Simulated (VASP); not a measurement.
# MgS (wurtzite type) (P6_3mc) in VASP: a series of runs

The runs below take MgS (wurtzite type) through electric field gradients, single point, with PBE.

Program: VASP 6.6.1. These are calculated values, not measurements. Logs are shortened: lines on timing, memory, paths and dates and some standing lists are left out, and cuts for length are marked.

### 1 The cell of the first run

It takes space group P6_3mc (No. 186, hexagonal). Conventional cell: a = 4.054 Å, b = 4.054 Å, c = 6.492 Å, α = 90.00°, β = 90.00°, γ = 120.00°. Mg (site symmetry 3m) has 4 S at 2.47 Å within 3.3 Å. S (site symmetry 3m) has 4 Mg at 2.47 Å within 3.3 Å.

### 2 Electric field gradients, PBE

INCAR reads:

```
ALGO     = Normal         # electronic algorithm
EDIFF    = 1E-8           # SCF threshold, eV
ENCUT    = 520            # plane-wave cutoff, eV
GGA      = PE             # functional
ISIF     = 2              # what is computed and relaxed
ISMEAR   = -1             # smearing method
LASPH    = True           # aspherical terms in the spheres
LCHARG   = False          # write CHGCAR
LEFG     = True         
LREAL    = False          # projectors in reciprocal space
LWAVE    = False          # write WAVECAR
NBANDS   = 16             # bands
NELM     = 100            # most SCF steps
PREC     = Accurate       # precision mode
SIGMA    = 0.05           # smearing width, eV
```

KPOINTS reads:

```
k-points
0
Gamma
  12 12 7
```

POSCAR reads:

```
MgS
1.0
    4.0543051470      0.0000000000      0.0000000000
   -2.0271525735      3.5111312520      0.0000000000
    0.0000000000      0.0000000000      6.4920221308
Mg S
2 2
Direct
    0.3333333333      0.6666666667     -0.0024209933
    0.6666666667      0.3333333333      0.4975790067
    0.3333333333      0.6666666667      0.3784209933
    0.6666666667      0.3333333333      0.8784209933
```

Potentials or basis: VASP PAW PBE potentials, release 64 (Mg, S).

Run with:

```bash
> cat potpaw_PBE.64/Mg/POTCAR potpaw_PBE.64/S/POTCAR > POTCAR
> mpirun -np 1 vasp_std > vasp.out
```

OUTCAR:

```text
EDIFF = 1E-8
   ENCUT = 520
   GGA = PE
   ISIF = 2
   ISMEAR = -1
   LASPH = True
   LREAL = False
   NELM = 100
   PREC = Accurate

 ion  position               nearest neighbor table
   1  0.333  0.667  0.998-   4 2.47   4 2.47   4 2.47   3 2.47
   2  0.667  0.333  0.498-   3 2.47   3 2.47   3 2.47   4 2.47
   3  0.333  0.667  0.378-   2 2.47   2 2.47   2 2.47   1 2.47
   4  0.667  0.333  0.878-   1 2.47   1 2.47   1 2.47   2 2.47

  LATTYP: Found a hexagonal cell.
 ALAT       =     4.0543051470
 C/A-ratio  =     1.6012662825

  Lattice vectors:

 A1 = (   4.0543051470,   0.0000000000,   0.0000000000)
 A2 = (  -2.0271525735,   3.5111312520,   0.0000000000)
 A3 = (   0.0000000000,   0.0000000000,   6.4920221308)

Analysis of symmetry for initial positions (statically):
=====================================================================
 Subroutine PRICEL returns:
 Original cell was already a primitive cell.

 Routine SETGRP: Setting up the symmetry group for a
 hexagonal supercell.

 Subroutine GETGRP returns: Found 12 space group operations
 (whereof  6 operations were pure point group operations)
 out of a pool of 24 trial point group operations.

The static configuration has the point symmetry C_3v.
 The point group associated with its full space group is C_6v.

Analysis of symmetry for dynamics (positions and initial velocities):
=====================================================================
 Subroutine PRICEL returns:
 Original cell was already a primitive cell.

 Routine SETGRP: Setting up the symmetry group for a
 hexagonal supercell.

 Subroutine GETGRP returns: Found 12 space group operations
 (whereof  6 operations were pure point group operations)
 out of a pool of 24 trial point group operations.

The dynamic configuration has the point symmetry C_3v.
 The point group associated with its full space group is C_6v.

 Subroutine INISYM returns: Found 12 space group operations
 (whereof  6 operations are pure point group operations),
 and found     1 'primitive' translations

----------------------------------------------------------------------------------------

                                     Primitive cell

  volume of cell :      92.4152

  direct lattice vectors                    reciprocal lattice vectors
     4.054305147  0.000000000  0.000000000     0.246651390  0.142404246  0.000000000
    -2.027152573  3.511131252  0.000000000     0.000000000  0.284808493  0.000000000
     0.000000000  0.000000000  6.492022131     0.000000000  0.000000000  0.154035211

  length of vectors
     4.054305147  4.054305147  6.492022131     0.284808493  0.284808493  0.154035211

  position of ions in fractional coordinates (direct lattice)
     0.333333333  0.666666667  0.997579007
     0.666666667  0.333333333  0.497579007
     0.333333333  0.666666667  0.378420993
     0.666666667  0.333333333  0.878420993

  ion indices of the primitive-cell ions
   primitive index   ion index
                 1           1
                 2           2
                 3           3
                 4           4

----------------------------------------------------------------------------------------

 KPOINTS: k-points

Automatic generation of k-mesh.
 Grid dimensions read from file:
 generate k-points for:   12   12    7

 Generating k-lattice:

  Cartesian coordinates                     Fractional coordinates (reciprocal lattice)
     0.020554283  0.011867021  0.000000000     0.083333333 -0.000000000  0.000000000
     0.000000000  0.023734041  0.000000000     0.000000000  0.083333333  0.000000000
     0.000000000  0.000000000  0.022005030     0.000000000  0.000000000  0.142857143
[... 42 lines left out ...]
   dimension x,y,z NGX =    30 NGY =   30 NGZ =   48
   dimension x,y,z NGXF=    60 NGYF=   60 NGZF=   96
   ions per type =               2   2
   NGX,Y,Z   is equivalent  to a cutoff of  12.30, 12.30, 12.29 a.u.
   NGXF,Y,Z  is equivalent  to a cutoff of  24.60, 24.60, 24.58 a.u.
 SYSTEM =  unknown system
   PREC   = accura    normal or accurate (medium, high low for compatibility)
   ISTART =      0    job   : 0-new  1-cont  2-samecut
   ICHARG =      2    charge: 1-file 2-atom 10-const
   ISPIN  =      1    spin polarized calculation?
   LNONCOLLINEAR =      F non collinear calculations
   LSORBIT =      F    spin-orbit coupling
   LASPH  =      T    aspherical Exc in radial PAW
   ENCUT  =  520.0 eV  38.22 Ry    6.18 a.u.   7.54  7.54 12.07*2*pi/ulx,y,z
   NELM   =    100;   NELMIN=  2; NELMDL= -5     # of ELM steps
   EDIFF  = 0.1E-07   stopping-criterion for ELM
   LREAL  =      F    real-space projection
   EDIFFG = 0.1E-06   stopping-criterion for IOM
   NSW    =      0    number of steps for IOM
   IBRION =     -1    ionic relax: 0-MD 1-quasi-New 2-CG
   NFREE  =      0    steps in history (QN), initial steepest desc. (CG)
   ISIF   =      2    stress and relaxation
   ISYM   =      2    0-nonsym 1-usesym 2-fastsym
   POTIM  = 0.5000    time-step for ionic-motion
   TEBEG  =    0.0;   TEEND  =   0.0 temperature during run
   PSTRESS=    0.0 pullay stress
   NELECT =      16.0000    total number of electrons
   NUPDOWN=      -1.0000    fix difference up-down
   EMIN   =  10.00;   EMAX   =-10.00  energy-range for DOS
   EFERMI =   0.00;   METHOD = LEGACY
   ISMEAR =    -1;   SIGMA  =   0.05  broadening in eV -4-tet -1-fermi 0-gaus
   EFERMI_NEDOS =   21; number of points for ismear=-14 and -15
   IALGO  =     38    algorithm
   IMIX   =      4    mixing-type and parameters
     AMIX     =   0.40;   BMIX     =  1.00
     AMIX_MAG =   1.60;   BMIX_MAG =  1.00
  volume/ion in A,a.u.               =      23.10       155.91
  Fermi-wavevector in a.u.,A,eV,Ry     =   0.912432  1.724246 11.327278  0.832531
  Thomas-Fermi vector in A             =   2.036827
   LORBIT       =      0    0 simple, 1 ext, 2 COOP (PROOUT), +10 PAW based schemes
   GGA     = PE    functional components
   LHFCALC =     F    Hartree Fock is set to
   AEXX    =    0.0000 exact exchange contribution
   IVDW    =     0    specifies the selected vdW correction
   LEPSILON=     F    determine dielectric tensor
   LRPA    =     F    only Hartree local field effects (RPA)
 non-spin polarized calculation
  energy-cutoff  :      520.00
  volume of cell :       92.42
 maximum number of plane-waves:      2510
   NGX = 15   NGY = 15   NGZ = 25

 number of electron      16.0000002 magnetization

 Free energy of the ion-electron system (eV)
  ---------------------------------------------------
  ext. energy  EPLUGINS =         0.00000000
  ---------------------------------------------------
  free energy    TOTEN  =       -16.98066445 eV

  energy without entropy =      -16.98066445  energy(sigma->0) =      -16.98066445

 E-fermi :   2.0108     XC(G=0):  -8.3104

 val. band max:        1.0453514965   @ k =   0.0000   0.0000   0.0000
 cond. band min:       4.4168957669   @ k =   0.0000   0.0000   0.0000
 fundamental gap:      3.3715442704
 Fermi energy:         2.0107554191

 k-point     1 :       0.0000    0.0000    0.0000
  band No.  band energies     occupation
      1     -10.2678      2.00000
      2      -9.5746      2.00000
      3      -2.0906      2.00000
      4       0.5294      2.00000
      5       0.5294      2.00000
      6       0.9330      2.00000
[... 433 lines left out ...]
      3      -1.6016      2.00000
      4      -1.1261      2.00000
      5      -0.8163      2.00000
      6       0.0401      2.00000
[... 8 lines left out ...]
     15       9.9080      0.00000
     16      11.1670      0.00000

 [... further k-points ...]

------------------------ aborting loop because EDIFF is reached ----------------------------------------

  FORCE on cell =-STRESS in cart. coord.  units (eV):
  Direction    XX          YY          ZZ          XY          YZ          ZX
  --------------------------------------------------------------------------------------
  -------------------------------------------------------------------------------------
  Total       -0.0927933     -0.0927933     -0.0802982      0.0000000      0.0000000      0.0000000
  in kB       -1.6087320     -1.6087320     -1.3921076      0.0000000      0.0000000      0.0000000
  external PRESSURE =      -1.5365238 kB  Pullay stress =       0.0000000 kB

 VOLUME and BASIS-vectors are now :
 -----------------------------------------------------------------------------
  energy-cutoff  :      520.00
  volume of cell :       92.42
      direct lattice vectors                 reciprocal lattice vectors
     4.054305147  0.000000000  0.000000000     0.246651390  0.142404246  0.000000000
    -2.027152573  3.511131252  0.000000000     0.000000000  0.284808493  0.000000000
     0.000000000  0.000000000  6.492022131     0.000000000  0.000000000  0.154035211

 POSITION                                       TOTAL-FORCE (eV/Angst)
 -----------------------------------------------------------------------------------
     -0.00000      2.34075      6.47630         0.000000     -0.000000     -0.001027
      2.02715      1.17038      3.23029        -0.000000      0.000000     -0.001027
     -0.00000      2.34075      2.45672        -0.000000      0.000000      0.001027
      2.02715      1.17038      5.70273         0.000000     -0.000000      0.001027
 -----------------------------------------------------------------------------------
    total drift:                               -0.000000      0.000000     -0.000180

  FREE ENERGIE OF THE ION-ELECTRON SYSTEM (eV)
  ---------------------------------------------------
  free  energy   TOTEN  =       -16.9806644457 eV

  energy  without entropy=      -16.9806644456  energy(sigma->0) =      -16.98066445

 Electric field gradients (V/A^2)
---------------------------------------------------------------------
 ion       V_xx      V_yy      V_zz      V_xy      V_xz      V_yz
---------------------------------------------------------------------
   1      -0.673    -0.673     1.347    -0.000     0.000    -0.000
   2      -0.673    -0.673     1.347    -0.000    -0.000     0.000
   3       0.783     0.784    -1.567     0.001     0.000    -0.000
   4       0.783     0.784    -1.567     0.001    -0.000     0.000
---------------------------------------------------------------------

 Electric field gradients after diagonalization (V/A^2)
 (convention: |V_zz| > |V_xx| > |V_yy|)
----------------------------------------------------------------------
 ion       V_xx      V_yy      V_zz     asymmetry (V_yy - V_xx)/ V_zz
----------------------------------------------------------------------
   1      -0.673    -0.673     1.347       0.000
   2      -0.673    -0.673     1.347       0.000
   3       0.784     0.783    -1.567       0.001
   4       0.784     0.783    -1.567       0.001
----------------------------------------------------------------------

           NMR quadrupolar parameters

 Cq : quadrupolar parameter    Cq=e*Q*V_zz/h
 eta: asymmetry parameters     (V_yy - V_xx)/ V_zz
 Q  : nuclear electric quadrupole moment in mb (millibarn)
----------------------------------------------------------------------
 ion       Cq(MHz)       eta       Q (mb)
----------------------------------------------------------------------
   1       0.003       0.000       1.000
   2       0.003       0.000       1.000
   3      -0.004       0.001       1.000
   4      -0.004       0.001       1.000
----------------------------------------------------------------------
```

Wall time 54 s (1 thread of Intel Xeon 6975P-C (Granite Rapids), shared host); peak memory 0.25 GiB.

What came out:

```yaml
Free_energy: -16.9807 eV
Pressure: -0.2 GPa
Band_gap_on_the_k_mesh: 3.37 eV
Largest_electric_field_gradient_by_atom: Mg +1.3; S -1.6 V/Å²
```

Electric field gradients, principal values (V/Å²):
```csv
atom,least,middle,greatest (by size)
1 Mg,-0.673,-0.673,1.347
2 Mg,-0.673,-0.673,1.347
3 S,0.783,0.784,-1.567
4 S,0.783,0.784,-1.567
```

Caveat: without QUAD_EFG the Cq values of the log hold for a quadrupole moment of 1 mb, not for the nuclei. A k mesh can miss the band edges.

[end of part 1 of 2]
